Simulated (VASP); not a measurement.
# SnSe2 in VASP: a series of runs, part 2 of 2

VASP 6.6.1.

## (4) Single point, HSE06 (strain +2.0%)

Contents of POSCAR:

```
SnSe2
1.0
    3.9118971866      0.0000000000      0.0000000000
   -1.9559485933      3.3878023406      0.0000000000
    0.0000000000      0.0000000000     30.0650267632
Sn Se
1 2
Direct
    0.0000000000      0.0000000000      0.2993511388
    0.3333333333      0.6666666667      0.3508675379
    0.6666666667      0.3333333333      0.2478347397
```

Contents of INCAR.step1:

```
PREC = Accurate ; ENCUT = 400
EDIFF = 1E-5 ; ISMEAR = 0
SIGMA = 0.01 ; LREAL = F
LASPH = T ; NELM = 120
ALGO = Normal ; ISIF = 2
LWAVE = T ; LCHARG = F
LDIPOL = T ; IDIPOL = 3
DIPOL = 0.5 0.5 0.299 ; NBANDS = 20
GGA = PE ; GGA_COMPAT = F
NELMDL = -8
```

Contents of INCAR.step2:

```
PREC = Accurate ; ENCUT = 400
EDIFF = 1E-6 ; ISMEAR = 0
SIGMA = 0.01 ; LREAL = F
LASPH = T ; NELM = 120
ALGO = Normal ; ISIF = 2
LWAVE = F ; LCHARG = F
LDIPOL = T ; IDIPOL = 3
DIPOL = 0.5 0.5 0.299 ; GGA = PE
LHFCALC = T ; HFSCREEN = 0.2079
PRECFOCK = Normal ; NBANDS = 20
ISTART = 1 ; GGA_COMPAT = F
```

Contents of KPOINTS:

```
regular mesh
0
Gamma
  6 6 1
```

Potentials or basis: VASP PAW PBE potentials, release 64 (Sn_d, Se).

Run with:

```bash
> cat potpaw_PBE.64/Sn_d/POTCAR potpaw_PBE.64/Se/POTCAR > POTCAR
> cp INCAR.step1 INCAR
> mpirun -np 1 vasp_std > vasp.out
> cp INCAR.step2 INCAR
> mpirun -np 1 vasp_std > vasp.out
```

OUTCAR:

```text
PREC = Accurate
   ENCUT = 400
   EDIFF = 1E-6
   ISMEAR = 0
   LREAL = F
   LASPH = T
   NELM = 120
   ISIF = 2
   GGA = PE
   LHFCALC = T
   HFSCREEN = 0.2079
   PRECFOCK = Normal
   ISTART = 1

 ion  position               nearest neighbor table
   1  0.000  0.000  0.299-   2 2.74   3 2.74   3 2.74   2 2.74   3 2.74   2 2.74
   2  0.333  0.667  0.351-   1 2.74   1 2.74   1 2.74
   3  0.667  0.333  0.248-   1 2.74   1 2.74   1 2.74

  LATTYP: Found a hexagonal cell.
 ALAT       =     3.9118971866
 C/A-ratio  =     7.6855360274

  Lattice vectors:

 A1 = (   3.9118971866,   0.0000000000,   0.0000000000)
 A2 = (  -1.9559485933,   3.3878023406,   0.0000000000)
 A3 = (   0.0000000000,   0.0000000000,  30.0650267632)

Analysis of symmetry for initial positions (statically):
=====================================================================
 Subroutine PRICEL returns:
 Original cell was already a primitive cell.

 Routine SETGRP: Setting up the symmetry group for a
 hexagonal supercell.

 Subroutine GETGRP returns: Found 12 space group operations
[... 161 lines left out ...]

 E-fermi :  -4.7261     XC(G=0):  -1.8303

 val. band max:       -4.7790444839   @ k =   0.1667   0.0000   0.0000
 cond. band min:      -3.2142934811   @ k =   0.5000   0.0000   0.0000
 fundamental gap:      1.5647510028
 Fermi energy:        -4.7261050242

 k-point     1 :       0.0000    0.0000    0.0000
  band No.  band energies     occupation
      1     -27.8819      2.00000
      2     -27.8819      2.00000
      3     -27.8405      2.00000
      4     -27.8278      2.00000
      5     -27.8278      2.00000
      6     -19.3065      2.00000
[... 150 lines left out ...]
     19       4.7556      0.00000
     20       4.7556      0.00000

------------------------ aborting loop because EDIFF is reached ----------------------------------------

 vacuum level on the upper side and lower side of the slab       (xc-potential included)        -0.000        -0.000

  FORCE on cell =-STRESS in cart. coord.  units (eV):
  Direction    XX          YY          ZZ          XY          YZ          ZX
  --------------------------------------------------------------------------------------
  -------------------------------------------------------------------------------------
  Total       -1.7165348     -1.7165348     -0.6166160      0.0000000      0.0000000     -0.0000000
  in kB       -6.9023360     -6.9023360     -2.4794666      0.0000000      0.0000000     -0.0000000
  external PRESSURE =      -5.4280462 kB  Pullay stress =       0.0000000 kB

 VOLUME and BASIS-vectors are now :
 -----------------------------------------------------------------------------
  energy-cutoff  :      400.00
  volume of cell :      398.44
      direct lattice vectors                 reciprocal lattice vectors
     3.911897187  0.000000000  0.000000000     0.255630440  0.147588303  0.000000000
    -1.955948593  3.387802341  0.000000000     0.000000000  0.295176607  0.000000000
     0.000000000  0.000000000 30.065026763     0.000000000  0.000000000  0.033261238

 POSITION                                       TOTAL-FORCE (eV/Angst)
 -----------------------------------------------------------------------------------
      0.00000      0.00000      9.00000        -0.000000      0.000000     -0.000000
     -0.00000      2.25853     10.54884         0.000000     -0.000000     -0.181286
      1.95595      1.12927      7.45116        -0.000000      0.000000      0.181286
 -----------------------------------------------------------------------------------
    total drift:                                0.000000      0.000000      0.000124

  FREE ENERGIE OF THE ION-ELECTRON SYSTEM (eV)
  ---------------------------------------------------
  free  energy   TOTEN  =       -14.5245737002 eV

  energy  without entropy=      -14.5245737002  energy(sigma->0) =      -14.52457370

 vacuum level on the upper side and lower side of the slab         1.969         1.969
```

Run time: 36 min. Hardware: 1 thread of Oxide Virtual Turin-like, shared host; peak memory 0.5 GiB.

What came out:

```
Free energy            : -14.5246 eV
Largest force          : 0.181 eV/Å
Band gap on the k mesh : 1.56 eV (least direct gap 1.84 eV)
```

Forces on the atoms (eV/Å):
```
Sn   0.000  0.000  0.000
Se   0.000  0.000 -0.181
Se   0.000  0.000  0.181
```

Levels at points of the mesh, in eV from the valence-band top:
```tsv
k point	band 11	band 12	band 13	band 14	band 15	band 16
(0.00, 0.00, 0.00)	-0.58	-0.13	-0.13	2.17	3.76	5.46
(0.50, 0.00, 0.00)	-2.22	-0.57	-0.28	1.56	5.02	6.72
```

Caveat: the cell differs from its parent crystal (strain +2.0%); the PAW data sets were made with another functional, which shifts forces and pressure a little; spin-orbit coupling is left out, which moves the levels of the heavy elements.

## (5) Overview

| level | spin | cell | k mesh | cutoff (eV) | smearing | grid for exact exchange (PRECFOCK) | share of exact exchange | screening parameter | moment (μB) | largest force (eV/Å) |
| --- | --- | --- | --- | --- | --- | --- | --- | --- | --- | --- |
| r2SCAN | non-collinear, zero start, SOC | a = 3.874, b = 3.874, c = 30.065 Å, angles 90.0, 90.0, 120.0°, 3 atoms, strain +1.0% | 12 × 12 × 1 | 440 | fermi-dirac 0.02 eV | - | - | - | 0.00 | 0.01 |
| r2SCAN | non-collinear, zero start, SOC | a = 3.950, b = 3.950, c = 30.065 Å, angles 90.0, 90.0, 120.0°, 3 atoms, strain +3.0% | 12 × 12 × 1 | 440 | fermi-dirac 0.02 eV | - | - | - | 0.00 | 0.02 |
| HSE06 | off | a = 3.912, b = 3.912, c = 30.065 Å, angles 90.0, 90.0, 120.0°, 3 atoms, strain +2.0% | 6 × 6 × 1 | 400 | gaussian 0.01 eV | Normal | 0.25 | 0.2079 1/Å | - | 0.18 |

Alike in all rows: task single point; potentials or basis VASP PAW PBE potentials, release 64 (Sn_d, Se).

Caveats: the PAW data sets were made with another functional, which shifts forces and pressure a little; spin-orbit coupling is left out, which moves the levels of the heavy elements (at least some runs).

Absolute energies hang on the potentials; compare differences alone.
